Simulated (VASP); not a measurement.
# CaOsC2 (P-6m2) in VASP: a series of runs

CaOsC2 is run at these levels: PBE; tasks: relaxation of cell and atoms, single point.

Program: VASP 6.6.1. These are calculated values, not measurements. Logs are shortened: lines on timing, memory, paths and dates and some standing lists are left out, and cuts for length are marked.

### Step 1. The cell of the first run

It takes space group P-6m2 (No. 187, hexagonal). The conventional cell has a = 3.612 Å, b = 3.612 Å, c = 6.042 Å, α = 90.00°, β = 90.00°, γ = 120.00°. Within 3.3 Å of Ca (site symmetry -6m2) lie 2 C at 2.47 Å. Within 2.9 Å of Os (site symmetry -6m2) lie 6 C at 2.16 Å. C (site symmetry 3m) has 1 C at 1.10 Å within 1.5 Å.

### Step 2. Relaxation of cell and atoms, PBE

Contents of INCAR:

```
SYSTEM = CaOsC2
PREC     = Accurate       ! precision mode
ENCUT    = 600            ! plane-wave cutoff, eV
EDIFF    = 1E-6           ! SCF threshold, eV
ISMEAR   = 0              ! smearing method
SIGMA    = 0.1            ! smearing width, eV
LREAL    = .FALSE.        ! projectors in reciprocal space
LASPH    = .TRUE.         ! aspherical terms in the spheres
NELM     = 80             ! most SCF steps
ALGO     = Normal         ! electronic algorithm
ISIF     = 3              ! what is computed and relaxed
LWAVE    = .FALSE.        ! write WAVECAR
LCHARG   = .FALSE.        ! write CHGCAR
GGA      = PE             ! functional
IBRION   = 2              ! ionic algorithm
NSW      = 90             ! ionic steps
EDIFFG   = -0.04          ! ionic threshold
```

Contents of KPOINTS:

```
Automatic mesh
0
G
  6 6 4
  0 0 0
```

Contents of POSCAR:

```
CaOsC2
1.0
    3.6124688200      0.0000000000      0.0000000000
   -1.8062344100      3.1284897700      0.0000000000
    0.0000000000      0.0000000000      6.0424451200
Ca Os C
1 1 2
Direct
    0.0000000000      0.0000000000      0.0000000000
    0.3333333300      0.6666666700      0.5000000000
    0.0000000000      0.0000000000      0.4093541500
    0.0000000000      0.0000000000      0.5906458500
```

Potentials or basis: VASP PAW PBE potentials, release 64 (Ca_sv, Os, C).

On the command line:

```sh
$ cat potpaw_PBE.64/Ca_sv/POTCAR potpaw_PBE.64/Os/POTCAR potpaw_PBE.64/C/POTCAR > POTCAR
$ mpirun -np 1 vasp_std > vasp.out
```

OUTCAR:

```text
SYSTEM = CaOsC2
   PREC = Accurate
   ENCUT = 600
   EDIFF = 1E-6
   ISMEAR = 0
   LREAL = .FALSE.
   LASPH = .TRUE.
   NELM = 80
   ISIF = 3
   GGA = PE
   IBRION = 2
   NSW = 90
   EDIFFG = -0.04

 ion  position               nearest neighbor table
   1  0.000  0.000  0.000-   3 2.47   4 2.47
   2  0.333  0.667  0.500-   3 2.16   4 2.16   3 2.16   4 2.16   3 2.16   4 2.16
   3  0.000  0.000  0.409-   4 1.10   2 2.16   2 2.16   2 2.16   1 2.47
   4  0.000  0.000  0.591-   3 1.10   2 2.16   2 2.16   2 2.16   1 2.47

  LATTYP: Found a hexagonal cell.
 ALAT       =     3.6124688200
 C/A-ratio  =     1.6726636052

  Lattice vectors:

 A1 = (   3.6124688200,   0.0000000000,   0.0000000000)
 A2 = (  -1.8062344100,   3.1284897700,   0.0000000000)
 A3 = (   0.0000000000,   0.0000000000,   6.0424451200)

Analysis of symmetry for initial positions (statically):
=====================================================================
 Subroutine PRICEL returns:
 Original cell was already a primitive cell.

 Routine SETGRP: Setting up the symmetry group for a
 hexagonal supercell.

 Subroutine GETGRP returns: Found 12 space group operations
 (whereof 12 operations were pure point group operations)
 out of a pool of 24 trial point group operations.

The static configuration has the point symmetry D_3h.

Analysis of symmetry for dynamics (positions and initial velocities):
=====================================================================
 Subroutine PRICEL returns:
 Original cell was already a primitive cell.

 Routine SETGRP: Setting up the symmetry group for a
 hexagonal supercell.

 Subroutine GETGRP returns: Found 12 space group operations
 (whereof 12 operations were pure point group operations)
 out of a pool of 24 trial point group operations.

The dynamic configuration has the point symmetry D_3h.

 Subroutine INISYM returns: Found 12 space group operations
 (whereof 12 operations are pure point group operations),
 and found     1 'primitive' translations

----------------------------------------------------------------------------------------

                                     Primitive cell

  volume of cell :      68.2891

  direct lattice vectors                    reciprocal lattice vectors
     3.612468820  0.000000000  0.000000000     0.276818998  0.159821523  0.000000000
    -1.806234410  3.128489770  0.000000000     0.000000000  0.319643046  0.000000000
     0.000000000  0.000000000  6.042445120     0.000000000  0.000000000  0.165495918

  length of vectors
     3.612468820  3.612468821  6.042445120     0.319643046  0.319643046  0.165495918

  position of ions in fractional coordinates (direct lattice)
     0.000000000  0.000000000  0.000000000
     0.333333330  0.666666670  0.500000000
     0.000000000  0.000000000  0.409354150
     0.000000000  0.000000000  0.590645850

  ion indices of the primitive-cell ions
   primitive index   ion index
                 1           1
                 2           2
                 3           3
                 4           4

----------------------------------------------------------------------------------------

 KPOINTS: Automatic mesh

Automatic generation of k-mesh.
 Grid dimensions read from file:
 generate k-points for:    6    6    4

 Generating k-lattice:

  Cartesian coordinates                     Fractional coordinates (reciprocal lattice)
     0.046136500  0.026636921  0.000000000     0.166666667  0.000000000  0.000000000
     0.000000000  0.053273841  0.000000000     0.000000000  0.166666667  0.000000000
     0.000000000  0.000000000  0.041373979     0.000000000  0.000000000  0.250000000

  Length of vectors
     0.053273841  0.053273841  0.041373979

  Shift w.r.t. Gamma in fractional coordinates (k-lattice)
     0.000000000  0.000000000  0.000000000

 Subroutine IBZKPT returns following result:
 ===========================================

 Found     21 irreducible k-points:

 Following reciprocal coordinates:
            Coordinates               Weight
  0.000000  0.000000  0.000000      1.000000
  0.166667  0.000000  0.000000      6.000000
  0.333333  0.000000  0.000000      6.000000
  0.500000  0.000000  0.000000      3.000000
  0.166667  0.166667  0.000000      6.000000
  0.333333  0.166667  0.000000     12.000000
[... 13 lines left out ...]
  0.333333  0.166667  0.500000     12.000000
  0.333333  0.333333  0.500000      2.000000
   k-points           NKPTS =     21   k-points in BZ     NKDIM =     21   number of bands    NBANDS=     17
   number of dos      NEDOS =    301   number of ions     NIONS =      4
   total plane-waves  NPLWV =  43200
   dimension x,y,z NGX =    30 NGY =   30 NGZ =   48
   dimension x,y,z NGXF=    60 NGYF=   60 NGZF=   96
   ions per type =               1   1   2
   NGX,Y,Z   is equivalent  to a cutoff of  13.81, 13.81, 13.21 a.u.
   NGXF,Y,Z  is equivalent  to a cutoff of  27.61, 27.61, 26.41 a.u.
 SYSTEM =  CaOsC2
   PREC   = accura    normal or accurate (medium, high low for compatibility)
   ISTART =      0    job   : 0-new  1-cont  2-samecut
   ICHARG =      2    charge: 1-file 2-atom 10-const
   ISPIN  =      1    spin polarized calculation?
   LNONCOLLINEAR =      F non collinear calculations
   LSORBIT =      F    spin-orbit coupling
   LASPH  =      T    aspherical Exc in radial PAW
   ENCUT  =  600.0 eV  44.10 Ry    6.64 a.u.   7.21  7.21 12.07*2*pi/ulx,y,z
   NELM   =     80;   NELMIN=  2; NELMDL= -5     # of ELM steps
   EDIFF  = 0.1E-05   stopping-criterion for ELM
   LREAL  =      F    real-space projection
   EDIFFG = -.4E-01   stopping-criterion for IOM
   NSW    =     90    number of steps for IOM
   IBRION =      2    ionic relax: 0-MD 1-quasi-New 2-CG
   NFREE  =      1    steps in history (QN), initial steepest desc. (CG)
   ISIF   =      3    stress and relaxation
   ISYM   =      2    0-nonsym 1-usesym 2-fastsym
   POTIM  = 0.5000    time-step for ionic-motion
   TEBEG  =    0.0;   TEEND  =   0.0 temperature during run
   PSTRESS=    0.0 pullay stress
   NELECT =      26.0000    total number of electrons
   NUPDOWN=      -1.0000    fix difference up-down
   EMIN   =  10.00;   EMAX   =-10.00  energy-range for DOS
   EFERMI =   0.00;   METHOD = LEGACY
   ISMEAR =     0;   SIGMA  =   0.10  broadening in eV -4-tet -1-fermi 0-gaus
   EFERMI_NEDOS =   21; number of points for ismear=-14 and -15
   IALGO  =     38    algorithm
   IMIX   =      4    mixing-type and parameters
     AMIX     =   0.40;   BMIX     =  1.00
     AMIX_MAG =   1.60;   BMIX_MAG =  1.00
  volume/ion in A,a.u.               =      17.07       115.21
  Fermi-wavevector in a.u.,A,eV,Ry     =   1.186539  2.242234 19.155306  1.407875
  Thomas-Fermi vector in A             =   2.322710
   LORBIT       =      0    0 simple, 1 ext, 2 COOP (PROOUT), +10 PAW based schemes
   GGA     = PE    functional components
   LHFCALC =     F    Hartree Fock is set to
   AEXX    =    0.0000 exact exchange contribution
   IVDW    =     0    specifies the selected vdW correction
   LEPSILON=     F    determine dielectric tensor
   LRPA    =     F    only Hartree local field effects (RPA)
 conjugate gradient relaxation of ions
 non-spin polarized calculation
 Gauss-broadening in eV      SIGMA  =   0.10
  energy-cutoff  :      600.00
  volume of cell :       68.29
 maximum number of plane-waves:      2295
 NGX is ok and might be reduce to    30

--------------------------------------- Ionic step        1  -------------------------------------------

 number of electron      25.9999999 magnetization

 Free energy of the ion-electron system (eV)
  ---------------------------------------------------
  ext. energy  EPLUGINS =         0.00000000
  ---------------------------------------------------
  free energy    TOTEN  =       -25.05358225 eV

  energy without entropy =      -25.04334559  energy(sigma->0) =      -25.04846392

------------------------ aborting loop because EDIFF is reached ----------------------------------------

  FORCE on cell =-STRESS in cart. coord.  units (eV):
  Direction    XX          YY          ZZ          XY          YZ          ZX
  --------------------------------------------------------------------------------------
  -------------------------------------------------------------------------------------
  Total       -0.1387895     -0.1387895     25.7275874      0.0000000      0.0000000      0.0000000
  in kB       -3.2562340     -3.2562340    603.6123039      0.0000000      0.0000000      0.0000000
  external PRESSURE =     199.0332786 kB  Pullay stress =       0.0000000 kB
[... 95 lines left out ...]
  FREE ENERGIE OF THE ION-ELECTRON SYSTEM (eV)
  ---------------------------------------------------
  free  energy   TOTEN  =       -13.7239097607 eV

  energy  without entropy=      -13.7084775397  energy(sigma->0) =      -13.71619365

 E-fermi :   3.3535     XC(G=0):  -9.7999

 val. band max:        3.3507288413   @ k =   0.3333   0.0000   0.2500
 cond. band min:       3.3995224848   @ k =   0.0000   0.0000   0.0000
 fundamental gap:      0.0487936435
 Fermi energy:         3.3535269636

 k-point     1 :       0.0000    0.0000    0.0000
  band No.  band energies     occupation
      1     -37.1299      2.00000
      2     -18.3841      2.00000
      3     -18.1949      2.00000
      4     -18.1949      2.00000
      5      -8.2808      2.00000
      6      -4.9692      2.00000
[... 397 lines left out ...]
      4     -18.3336      2.00000
      5      -6.5794      2.00000
      6      -5.6072      2.00000
[... 9 lines left out ...]
     16       4.9971      0.00000
     17       7.3700      0.00000

 E-fermi :   4.0136     XC(G=0):  -9.9495

 val. band max:        4.0006228498   @ k =   0.1667   0.1667   0.2500
 cond. band min:       4.0357505994   @ k =   0.1667   0.0000   0.0000
 fundamental gap:      0.0351277496
 Fermi energy:         4.0135609694

 k-point     1 :       0.0000    0.0000    0.0000
  band No.  band energies     occupation
      1     -36.7278      2.00000
      2     -17.8291      2.00000
      3     -17.7802      2.00000
      4     -17.7802      2.00000
      5      -9.4704      2.00000
      6      -4.2052      2.00000
[... 397 lines left out ...]
      4     -17.7825      2.00000
      5      -8.1123      2.00000
      6      -4.9338      2.00000
[... 9 lines left out ...]
     16       5.5867      0.00000
     17       8.0816      0.00000

[... ionic steps 4 to 22 ...]

--------------------------------------- Ionic step       23  -------------------------------------------

 number of electron      26.0000000 magnetization

------------------------ aborting loop because EDIFF is reached ----------------------------------------
[... 71 lines left out ...]
--------------------------------------- Ionic step       25  -------------------------------------------

 number of electron      26.0000000 magnetization

 Free energy of the ion-electron system (eV)
  ---------------------------------------------------
  ext. energy  EPLUGINS =         0.00000000
  ---------------------------------------------------
  free energy    TOTEN  =       -28.27957841 eV

  energy without entropy =      -28.25974276  energy(sigma->0) =      -28.26966059

 E-fermi :   5.0100     XC(G=0): -10.4004

 val. band max:        4.9903679358   @ k =   0.1667   0.0000   0.2500
 cond. band min:       5.0310222925   @ k =   0.1667   0.1667   0.5000
 fundamental gap:      0.0406543567
 Fermi energy:         5.0099822897

 k-point     1 :       0.0000    0.0000    0.0000
  band No.  band energies     occupation
      1     -35.9593      2.00000
      2     -16.9637      2.00000
      3     -16.9637      2.00000
      4     -16.8856      2.00000
      5     -11.7599      2.00000
      6      -2.4349      2.00000
[... 440 lines left out ...]
  FREE ENERGIE OF THE ION-ELECTRON SYSTEM (eV)
  ---------------------------------------------------
  free  energy   TOTEN  =       -28.2795784104 eV

  energy  without entropy=      -28.2597427618  energy(sigma->0) =      -28.26966059

 reached required accuracy - stopping structural energy minimisation
```

It took 7.9 min on 1 thread of Intel Xeon 8481C, shared host; peak memory 0.24 GiB.

Results:

| Item | Value |
| --- | --- |
| Free energy | -28.2796 eV |
| Relaxed volume | 15.82 Å³/atom |
| Relaxed cell | a = 3.472 Å, b = 3.472 Å, c = 6.061 Å, α = 90.00°, β = 90.00°, γ = 120.00° |
| Space group after relaxing (to 0.1 Å) | P-6m2 (No. 187) |
| Pressure after relaxing | 0.1 GPa |
| Band gap on the k mesh | zero (bands 13 and 14 overlap by 0.33 eV) |

Forces on the atoms (eV/Å):
```
Ca   0.000  0.000  0.000
Os   0.000  0.000  0.000
C    0.000  0.000  0.003
C    0.000  0.000 -0.003
```

Final structure:
```
CELL_PARAMETERS angstrom
3.47184 0.00000 0.00000
-1.73592 3.00670 0.00000
0.00000 0.00000 6.06079
ATOMIC_POSITIONS crystal
Ca 0.00000 0.00000 0.00000
Os 0.33333 0.66667 0.50000
C 0.00000 0.00000 0.38210
C 0.00000 0.00000 0.61790
```

Caveat: spin-orbit coupling is left out, which moves the levels of the heavy elements.

[end of part 1 of 2]

The gap in the log of VASP goes by the Fermi energy; the results here count the filled bands.